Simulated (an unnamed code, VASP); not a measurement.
# One calculation of BP, two programs

```
CELL_PARAMETERS angstrom
3.20932 0.00000 0.00000
-1.60466 2.77935 0.00000
0.00000 0.00000 23.80000
ATOMIC_POSITIONS crystal
B 0.33333 0.66667 0.29412
P 0.66667 0.33333 0.29412
```

Alike in both runs: functional revPBE; dispersion D3(BJ); k mesh 12 × 12 × 1; occupations gaussian, width 0.03 eV; no spin polarisation.

The unnamed code relaxed the structure, and its values are those at the end. VASP's run is a single point on that final structure, the one shown.

```csv
,VASP,unnamed code
version,VASP 6.6.1,unnamed code
potentials or method,"VASP PAW PBE potentials, release 64 (B, P)","scalar-relativistic, plane waves, PAW"
plane-wave cutoff (eV),420,420
valence electrons in the cell,8,8
```

|  | VASP | unnamed code | unnamed code less VASP |
| --- | --- | --- | --- |
| gap on the k mesh at the Fermi level (eV) | 0.93 | 0.92 | -0.010 |
| least direct gap on the mesh (eV) | 0.93 | 0.92 | -0.010 |

VASP's potentials were made for PBE, not for revPBE. The unnamed code's warnings: slab cell height set, structure snapped to symmetry, xc potential rough in thin density.

Cost of the runs:

- unnamed code: 4.5 s of wall time on 4 threads of an Intel Xeon Platinum 8488C (Sapphire Rapids), started by `dft run input.yaml --threads 4 --pin off --max-ram 10240MiB --backend cpu --events-out ev --progress --plain --runs-dir out`.

Each run was timed once on a shared host, so it is rough. The unnamed code's time covers its whole relaxation, of 4 steps. The unnamed code was a development build. These times show the scale of the cost.
